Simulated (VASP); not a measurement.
RbCaZnC6N6:

```xyz
15
Lattice="0.0000 5.2970 5.2970 5.2970 0.0000 5.2970 5.2970 5.2970 0.0000" Properties=species:S:1:pos:R:3 pbc="T T T"
Rb    7.9455    7.9455    7.9455
Ca    5.2970    5.2970    5.2970
Zn    0.0000    0.0000    0.0000
C     1.9170    5.2970    5.2970
C     5.2970    5.2970    1.9170
C     5.2970    8.6770    5.2970
C     8.6770    5.2970    5.2970
C     5.2970    5.2970    8.6770
C     5.2970    1.9170    5.2970
N     3.0870    5.2970    5.2970
N     5.2970    5.2970    3.0870
N     5.2970    7.5070    5.2970
N     7.5070    5.2970    5.2970
N     5.2970    5.2970    7.5070
N     5.2970    3.0870    5.2970
```

Base run:

- Program: VASP 6.6.1
- Functional: PBE
- Potentials or basis: VASP PAW PBE potentials, release 64 (Rb_sv, Ca_sv, Zn, C, N)
- Cutoff: 520 eV
- k mesh: 4 × 4 × 4
- Occupations: gaussian, width 0.1 eV
- Spin: no spin polarisation

Its results: band gap on the k mesh zero (an odd number of electrons rules out a gap without spin polarisation); pressure 11.5 GPa; largest force 2.597 eV/Å.

Question: The run is repeated on the same cell with these changes: spin from no spin polarisation to collinear spin, ferromagnetic start; further incar settings from LREAL = Auto; ALGO = Normal; EDIFF = 1e-06; NBANDS = 56 to LREAL = Auto; ALGO = Normal; EDIFF = 1e-07; NBANDS = 60. What comes out?

Answer: Band gap on the k mesh zero (filled and empty bands overlap); pressure 11.4 GPa; net moment 1.00 μB per cell; site moments Rb +0.00; Ca +0.01; Zn +0.23; C +0.09; N +0.01 μB; largest force 2.604 eV/Å.

Caveats: the cell stands under pressure; an odd number of electrons without spin polarisation forces a metal (at least some runs); a magnetic or distorted state may lie lower (at least some runs); forces of over 1 eV/Å act on the atoms, so gaps and moduli don't describe the material at rest (at least some runs).

Of two timed runs behind this (PBE single point; inputs of 15 atoms), the shorter took 2.5 min of wall time and the longer 7.4 min, on one MPI rank of Intel Xeon 6975P-C (Granite Rapids). Launch command: `mpirun -np 1 vasp_std > vasp.out`. The hosts were shared, so the times are rough.
